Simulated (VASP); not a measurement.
Runs of VASP 6.6.1 on CsH. It takes space group F-43m (No. 216, cubic). Conventional cell: a = 6.990 Å, b = 6.990 Å, c = 6.990 Å, α = 90.00°, β = 90.00°, γ = 90.00°. Cs (site symmetry -43m) has 4 H at 3.03 Å within 4.0 Å. Within 4.0 Å of H (site symmetry -43m) lie 4 Cs at 3.03 Å. 

```tsv
level	k mesh	smearing	gap on the mesh (eV)	pressure (GPa)
PBEsol	4 × 4 × 4	methfessel-paxton 0.2 eV	2.77	-0.4
PBEsol	4 × 4 × 4	fermi-dirac 0.05 eV	2.77	-0.4
PBEsol	4 × 4 × 4	fermi-dirac 0.001 eV	2.77	-0.4
PBEsol	4 × 4 × 4	gaussian 0.01 eV	2.77	-0.4
PBEsol	4 × 4 × 4, shifted	gaussian 0.01 eV	2.96	-0.4
PBE	2 × 2 × 2	gaussian 0.01 eV	2.98	(a)
```

Alike in all rows: task single point; potentials or basis VASP PAW PBE potentials, release 64 (Cs_sv, H); no spin polarisation; cell as given; cutoff (eV) 500.

Fill in the values left out.

(a) -0.7.

Caveats: some runs use coarse meshes; the structure was generated, so it needn't be the stable form of CsH; spin-orbit coupling is left out, which moves the levels of the heavy elements; the PAW data sets were made with another functional, which shifts forces and pressure a little (at least some runs); a shifted mesh leaves out Γ, where band edges can lie (at least some runs).

A k mesh can miss the band edges, and the runs leave out spin-orbit coupling on Cs.

Wall time of the runs with 2 atoms in the input: PBE single point, 5.7 s; PBEsol single point (5 runs), 12 s to 2.1 min each. They ran on one MPI rank of Intel Xeon (Emerald Rapids) or Intel Xeon 8481C. Launch command: `mpirun -np 1 vasp_std > vasp.out`. The times give a sense of scale, and aren't a controlled comparison. The hosts were shared, so the times are rough.
